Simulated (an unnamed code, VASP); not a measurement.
# Sr in VASP and in the unnamed code

Contents of POSCAR:

```
Sr
1.0
    4.3100002207      0.0000000000      0.0000000000
   -2.1550001104      3.7325696814      0.0000000000
    0.0000000000      0.0000000000      7.6140000000
Sr
2
Direct
    0.3333333333      0.6666666667      0.2500000000
    0.6666666667      0.3333333333      0.7500000000
```

The input INCAR.step1:

```
SYSTEM = Sr
PREC = Accurate
ENCUT = 520
ISMEAR = 0
SIGMA = 0.15
LREAL = .FALSE.
LASPH = .TRUE.
NELM = 80
NBANDS = 17
GGA = PE
ALGO = Normal
EDIFF = 1E-4
LWAVE = .TRUE.
LCHARG = .FALSE.
```

INCAR.step2

```
SYSTEM = Sr
PREC = Accurate
ENCUT = 520
EDIFF = 1E-6
ISMEAR = 0
SIGMA = 0.15
LREAL = .FALSE.
LASPH = .TRUE.
NELM = 80
ALGO = Normal
ISIF = 2
LWAVE = .FALSE.
LCHARG = .FALSE.
METAGGA = R2SCAN
LMIXTAU = .TRUE.
NBANDS = 17
ISTART = 1
```

KPOINTS

```
regular mesh
0
G
  12 12 8
  0 0 0
```

Input for the unnamed code:

```yaml
crystal:
  lattice:
    - [4.3100002207, 0.0, 0.0]
    - [-2.1550001104, 3.7325696814, 0.0]
    - [0.0, 0.0, 7.614]
  atoms:
    - { symbol: Sr, position: [0.3333333333, 0.6666666667, 0.25] }
    - { symbol: Sr, position: [0.6666666667, 0.3333333333, 0.75] }
basis:
  ecutwfc: 500
kpoints:
  mp_grid: { grid: [12, 12, 8] }
hamiltonian:
  xc: r2scan
scf:
  occupations: { method: gaussian, width: 0.15 }
output:
  forces: true
  stress: true
  eigenvalues: true
```

Change from the starting cell: strain +0.000 along x and y, +0.080 along z, atoms carried along.

Alike in both runs: task single point; functional r2SCAN; k mesh 12 × 12 × 8; occupations gaussian, width 0.15 eV; no spin polarisation.

|  | VASP | unnamed code |
| --- | --- | --- |
| version | VASP 6.6.1 | unnamed code |
| potentials or method | VASP PAW PBE potentials, release 64 (Sr_sv) | scalar-relativistic, plane waves, PAW |
| plane-wave cutoff (eV) | 520 | 500 |
| valence electrons in the cell | 20 | 20 |

|  | VASP | unnamed code | unnamed code less VASP |
| --- | --- | --- | --- |
| gap on the k mesh at the Fermi level (eV) | none | none | - |
| pressure (GPa) | -0.7 | -0.7 | -0.01 |
| traceless stress, the component that is largest in VASP (GPa) | -1.04 | -1.03 | +0.003 |

VASP's potentials were made for PBE, not for r2SCAN. A gap of «none» marks a metal or a gap that the smearing closes.

Cost of the runs:

|  | VASP | unnamed code |
| --- | --- | --- |
| wall time | not given | 19 s |
| run on | 1 core | 1 thread |
| processor | Intel Xeon 8259CL | Arm Neoverse V2 |
| launch command | `mpirun -np 1 vasp_std > vasp.out` | `dft run input.yaml --threads 1 --pin off --max-ram 2560MiB --backend cpu --events-out ev --progress --plain --runs-dir out` |

Each time is that of a single run on a host shared with other jobs, which can slow it. A time includes anything else that the run computed. The unnamed code was a development build. These times show the scale of the cost.
